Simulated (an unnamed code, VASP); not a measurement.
Ag3B4: VASP beside the unnamed code

File INCAR:

```
  PREC = Accurate
  ENCUT = 600
  EDIFF = 1E-6
  ISMEAR = 0
  SIGMA = 0.1
  LREAL = False
  LASPH = True
  NELM = 100
  ALGO = Normal
  ISIF = 3
  LWAVE = False
  LCHARG = False
  GGA = PE
  IBRION = 2
  NSW = 100
  EDIFFG = -0.01
```

The input KPOINTS:

```
regular mesh
0
Gamma
  12 12 4
```

File POSCAR:

```
Ag3B4
1.0
    3.3968455017      0.0000000000      0.0000000000
   -1.6984227508      2.9417544972      0.0000000000
    0.0000000000      0.0000000000     10.0790969842
Ag B
3 4
Direct
    0.0000000000      0.0000000000      0.0000000000
    0.3333333333      0.6666666667      0.1998730194
    0.6666666667      0.3333333333      0.8001269806
    0.5000000000      0.0000000000      0.5000000000
    0.0000000000      0.5000000000      0.5000000000
    0.5000000000      0.5000000000      0.5000000000
    0.0000000000      0.0000000000      0.5000000000
```

Input for the unnamed code:

```yaml
crystal:
  lattice:
    - [3.3968455017, 0.0, 0.0]
    - [-1.6984227508, 2.9417544972, 0.0]
    - [0.0, 0.0, 10.0790969842]
  atoms:
    - { symbol: Ag, position: [0.0, 0.0, 0.0] }
    - { symbol: Ag, position: [0.3333333333, 0.6666666667, 0.1998730194] }
    - { symbol: Ag, position: [0.6666666667, 0.3333333333, 0.8001269806] }
    - { symbol: B, position: [0.5, 0.0, 0.5] }
    - { symbol: B, position: [0.0, 0.5, 0.5] }
    - { symbol: B, position: [0.5, 0.5, 0.5] }
    - { symbol: B, position: [0.0, 0.0, 0.5] }
basis:
  ecutwfc: 420
kpoints:
  mp_grid: { grid: [12, 12, 4] }
hamiltonian:
  xc: pbe
scf:
  occupations: { method: gaussian, width: 0.1 }
output:
  forces: true
  stress: true
  eigenvalues: true
  write_density: true
  write_potential: true
  elf: true
  volumetric_format: npy
relax:
  adjacent_minimum: "off"
  f_tol: 0.01
  max_steps: 80
  cell: { stress_tol: 0.05 }
```

Alike in both runs: task relaxation of cell and atoms; functional PBE; k mesh 12 × 12 × 4; occupations gaussian, width 0.1 eV; no spin polarisation.

|  | VASP | unnamed code |
| --- | --- | --- |
| version | VASP 6.6.1 | unnamed code |
| potentials or method | VASP PAW PBE potentials, release 64 (Ag, B) | scalar-relativistic, plane waves, PAW |
| plane-wave cutoff (eV) | 600 | 420 |
| valence electrons in the cell | 45 | 69 |

|  | VASP | unnamed code | unnamed code less VASP |
| --- | --- | --- | --- |
| gap on the k mesh at the Fermi level, each at its own relaxed structure (eV) | none | none | - |
| relaxed volume (Å³/atom) | 14.37 | 14.53 | +0.164 |
| relaxed length of the cell vector where the two differ most in proportion (Å) | 10.166 | 10.301 | +0.1349 |

A gap of «none» marks a metal or a gap that the smearing closes. VASP's potentials hold 45 valence electrons a cell and the unnamed code's 69, so a difference there can come from the potentials and not from the codes.

How long it took:

|  | VASP | unnamed code |
| --- | --- | --- |
| wall time | not given | 95 s |
| run on | 1 core | 1 thread |
| processor | Intel Xeon Platinum 8259CL (Skylake/Cascade Lake) | Arm Neoverse V2 |
| launch command | `mpirun -np 1 vasp_std > vasp.out` | `dft run input.yaml --threads 1 --pin off --max-ram 2560MiB --backend cpu --events-out ev --progress --plain --runs-dir out` |

Each run was timed once on a shared host, so it is rough. The unnamed code's time covers its whole relaxation, of 7 steps. The unnamed code was a development build. These times show the scale of the cost.
